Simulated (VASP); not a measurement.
# MgMo2N4 (P1) in VASP: single point with PBE

Aim: the single point of MgMo2N4 with PBE.

All numbers are computed with VASP 6.6.1; they aren't measurements. Logs are shortened: lines on timing, memory, paths and dates and some standing lists are left out, and cuts for length are marked.

## Step 1: The cell of the first run

The typed cell holds 7 atoms: a = 2.896 Å, b = 2.908 Å, c = 10.727 Å, α = 89.85°, β = 90.32°, γ = 119.32°.

## Step 2: Single point, PBE

INCAR reads:

```
PREC = Accurate ; ENCUT = 520
EDIFF = 1E-6 ; ISMEAR = -1
SIGMA = 0.1 ; LREAL = F
LASPH = T ; NELM = 120
ALGO = Normal ; ISIF = 2
LWAVE = F ; LCHARG = T
GGA = PE ; LELF = T
LVHAR = T ; NELECT = 49.0
NBANDS = 34 ; GGA_COMPAT = F
```

KPOINTS reads:

```
Automatic mesh
0
Gamma
  7 7 2
  0 0.5 0.5
```

POSCAR reads:

```
MgMo2N4
1.0
    2.8958020000      0.0136190000     -0.0082630000
   -1.4361020000      2.5288170000      0.0037640000
   -0.0299500000     -0.0015380000     10.7268830000
Mg Mo N
1 2 4
Direct
    0.0417190000      0.0123270000      0.5089420000
    0.3223090000      0.6727540000      0.7460230000
    0.6641430000      0.3735260000      0.2511560000
    0.3659610000      0.7144600000      0.1395980000
    0.7221080000      0.3565860000      0.6354080000
    0.3265560000      0.6881620000      0.3616060000
    0.6988620000      0.3457820000      0.8426370000
```

Potentials or basis: VASP PAW PBE potentials, release 64 (Mg, Mo_sv, N).

Launch:

```bash
$ cat potpaw_PBE.64/Mg/POTCAR potpaw_PBE.64/Mo_sv/POTCAR potpaw_PBE.64/N/POTCAR > POTCAR
$ mpirun -np 1 vasp_std > vasp.out
```

OUTCAR:

```text
PREC = Accurate
   ENCUT = 520
   EDIFF = 1E-6
   ISMEAR = -1
   LREAL = F
   LASPH = T
   NELM = 120
   ISIF = 2
   GGA = PE
   NELECT = 49.0

 ion  position               nearest neighbor table
   1  0.042  0.012  0.509-   5 2.15   5 2.15   5 2.18   6 2.20   6 2.33   6 2.39   2 2.98   2 3.05
                             2 3.13   3 3.19   3 3.21   3 3.32
   2  0.322  0.673  0.746-   7 1.89   5 1.92   7 2.00   7 2.04   5 2.11   5 2.16   1 2.98   1 3.05
                             1 3.13
   3  0.664  0.374  0.251-   4 2.00   6 2.02   6 2.04   4 2.06   6 2.10   4 2.14   1 3.19   1 3.21
                             1 3.32
   4  0.366  0.714  0.140-   3 2.00   3 2.06   3 2.14
   5  0.722  0.357  0.635-   2 1.92   2 2.11   1 2.15   1 2.15   2 2.16   1 2.18
   6  0.327  0.688  0.362-   3 2.02   3 2.04   3 2.10   1 2.20   1 2.33   1 2.39
   7  0.699  0.346  0.843-   2 1.89   2 2.00   2 2.04

  LATTYP: Found a triclinic cell.
 ALAT       =     2.8958458138
 B/A-ratio  =     1.0042478477
 C/A-ratio  =     3.7042458787
 COS(alpha) =     0.0025483800
 COS(beta)  =     0.0056460584
 COS(gamma) =     0.4897270201

  Lattice vectors:

 A1 = (   2.8958020000,   0.0136190000,  -0.0082630000)
 A2 = (   1.4361020000,  -2.5288170000,  -0.0037640000)
 A3 = (   0.0299500000,   0.0015380000, -10.7268830000)

Analysis of symmetry for initial positions (statically):
=====================================================================
 Subroutine PRICEL returns:
 Original cell was already a primitive cell.

 Routine SETGRP: Setting up the symmetry group for a
 triclinic supercell.

 Subroutine GETGRP returns: Found  1 space group operations
 (whereof  1 operations were pure point group operations)
 out of a pool of  2 trial point group operations.

The static configuration has the point symmetry C_1 .

Analysis of symmetry for dynamics (positions and initial velocities):
=====================================================================
 Subroutine PRICEL returns:
 Original cell was already a primitive cell.

 Routine SETGRP: Setting up the symmetry group for a
 triclinic supercell.

 Subroutine GETGRP returns: Found  1 space group operations
 (whereof  1 operations were pure point group operations)
 out of a pool of  2 trial point group operations.

The dynamic configuration has the point symmetry C_1 .

 Subroutine INISYM returns: Found  1 space group operations
[... 109 lines left out ...]
   EDIFFG = 0.1E-04   stopping-criterion for IOM
   NSW    =      0    number of steps for IOM
   IBRION =     -1    ionic relax: 0-MD 1-quasi-New 2-CG
   NFREE  =      0    steps in history (QN), initial steepest desc. (CG)
   ISIF   =      2    stress and relaxation
   ISYM   =      2    0-nonsym 1-usesym 2-fastsym
   POTIM  = 0.5000    time-step for ionic-motion
   TEBEG  =    0.0;   TEEND  =   0.0 temperature during run
   PSTRESS=    0.0 pullay stress
   NELECT =      49.0000    total number of electrons
   NUPDOWN=      -1.0000    fix difference up-down
   EMIN   =  10.00;   EMAX   =-10.00  energy-range for DOS
   EFERMI =   0.00;   METHOD = LEGACY
   ISMEAR =    -1;   SIGMA  =   0.10  broadening in eV -4-tet -1-fermi 0-gaus
   EFERMI_NEDOS =   21; number of points for ismear=-14 and -15
   IALGO  =     38    algorithm
   IMIX   =      4    mixing-type and parameters
     AMIX     =   0.40;   BMIX     =  1.00
     AMIX_MAG =   1.60;   BMIX_MAG =  1.00
  volume/ion in A,a.u.               =      11.25        75.93
  Fermi-wavevector in a.u.,A,eV,Ry     =   1.397554  2.640994 26.574319  1.953157
  Thomas-Fermi vector in A             =   2.520799
   LORBIT       =      0    0 simple, 1 ext, 2 COOP (PROOUT), +10 PAW based schemes
   GGA     = PE    functional components
   LHFCALC =     F    Hartree Fock is set to
   AEXX    =    0.0000 exact exchange contribution
   IVDW    =     0    specifies the selected vdW correction
   LEPSILON=     F    determine dielectric tensor
   LRPA    =     F    only Hartree local field effects (RPA)
 non-spin polarized calculation
  energy-cutoff  :      520.00
  volume of cell :       78.76
 maximum number of plane-waves:      2155
 NGX is ok and might be reduce to    24
   NGX = 11   NGY = 11   NGZ = 39

 number of electron      49.0000000 magnetization

 Free energy of the ion-electron system (eV)
  ---------------------------------------------------
  ext. energy  EPLUGINS =         0.00000000
  ---------------------------------------------------
  free energy    TOTEN  =       -64.90291279 eV

  energy without entropy =      -64.77541898  energy(sigma->0) =      -64.83916588

 E-fermi :   6.4110     XC(G=0): -11.2924

 val. band max:        6.3909846477   @ k =   0.4286  -0.2143   0.2500
 cond. band min:       6.4447533931   @ k =  -0.4286  -0.0714   0.2500
 fundamental gap:      0.0537687455
 Fermi energy:         6.4110309657

 k-point     1 :       0.0000    0.0714    0.2500
  band No.  band energies     occupation
      1     -55.0927      2.00000
      2     -54.8113      2.00000
      3     -29.2874      2.00000
      4     -28.9594      2.00000
      5     -28.9382      2.00000
      6     -28.8154      2.00000
[... 877 lines left out ...]
     33      12.8697      0.00000
     34      13.3718      0.00000

 [... further k-points ...]

------------------------ aborting loop because EDIFF is reached ----------------------------------------

  FORCE on cell =-STRESS in cart. coord.  units (eV):
  Direction    XX          YY          ZZ          XY          YZ          ZX
  --------------------------------------------------------------------------------------
  -------------------------------------------------------------------------------------
  Total       -3.1567428     -5.2835451     -5.3445715      0.4767544      1.0743430      0.8182462
  in kB      -64.2147899   -107.4784220   -108.7198274      9.6981874     21.8543964     16.6448496
  external PRESSURE =     -93.4710131 kB  Pullay stress =       0.0000000 kB

 VOLUME and BASIS-vectors are now :
 -----------------------------------------------------------------------------
  energy-cutoff  :      520.00
  volume of cell :       78.76
      direct lattice vectors                 reciprocal lattice vectors
     2.895802000  0.013619000 -0.008263000     0.344410451  0.195587428  0.000989654
    -1.436102000  2.528817000  0.003764000    -0.001854668  0.394388488  0.000051368
    -0.029950000 -0.001538000 10.726883000     0.000265953  0.000012274  0.093224470

 POSITION                                       TOTAL-FORCE (eV/Angst)
 -----------------------------------------------------------------------------------
      0.08786      0.03096      5.45906        -0.173530      0.137781     -1.267694
     -0.05514      1.70451      8.00237         3.200186      0.661273      4.116752
      1.37928      0.95324      2.69004         0.324179     -0.404069     -5.184685
      0.02953      1.81151      1.49712         0.089523      0.086760      2.182287
      1.55996      0.91060      6.81132        -2.401693     -0.792810     -4.451651
     -0.05346      1.74413      3.87880        -0.184994      0.279400      3.328683
      1.50195      0.88264      9.03440        -0.853670      0.031664      1.276309
 -----------------------------------------------------------------------------------
    total drift:                                0.000076      0.000025      0.000107

  FREE ENERGIE OF THE ION-ELECTRON SYSTEM (eV)
  ---------------------------------------------------
  free  energy   TOTEN  =       -64.9029127859 eV

  energy  without entropy=      -64.7754189757  energy(sigma->0) =      -64.83916588
```

OSZICAR:

```text
N       E                     dE             d eps       ncg     rms          rms(c)
DAV:   1     0.446391109078E+03    0.44639E+03   -0.28478E+04  3500   0.141E+03
DAV:   2    -0.532958579021E+02   -0.49969E+03   -0.47761E+03  3884   0.414E+02
DAV:   3    -0.777903994828E+02   -0.24495E+02   -0.24008E+02  4056   0.915E+01
[... 11 lines left out ...]
DAV:  15    -0.649029920275E+02    0.30236E-03   -0.15093E-03  4238   0.210E-01    0.748E-02
DAV:  16    -0.649029164961E+02    0.75531E-04   -0.23904E-04  3728   0.108E-01    0.206E-02
DAV:  17    -0.649029141116E+02    0.23845E-05   -0.24600E-05  3564   0.327E-02    0.130E-02
DAV:  18    -0.649029129980E+02    0.11137E-05   -0.65401E-06  3932   0.144E-02    0.413E-03
DAV:  19    -0.649029127859E+02    0.21207E-06   -0.11908E-06  1848   0.735E-03
   1 F= -.64902913E+02 E0= -.64839166E+02  d E =-.127494E+00
```

Run time: 2.7 min. Hardware: 1 thread of Intel Xeon 8481C, shared host; peak memory 0.28 GiB.

Results:

```yaml
Free_energy: -64.9029 eV
Largest_force: 5.256 eV/Å
```

Forces on the atoms (eV/Å):
```
Mg  -0.174  0.138 -1.268
Mo   3.200  0.661  4.117
Mo   0.324 -0.404 -5.185
N    0.090  0.087  2.182
N   -2.402 -0.793 -4.452
N   -0.185  0.279  3.329
N   -0.854  0.032  1.276
```

Caveat: the cell carries a net charge on a neutralising background, which shifts energy and pressure; the cell is charged against a uniform background, so pressure and absolute levels hang on convention; an odd number of electrons without spin polarisation forces a metal; a magnetic or distorted state may lie lower.
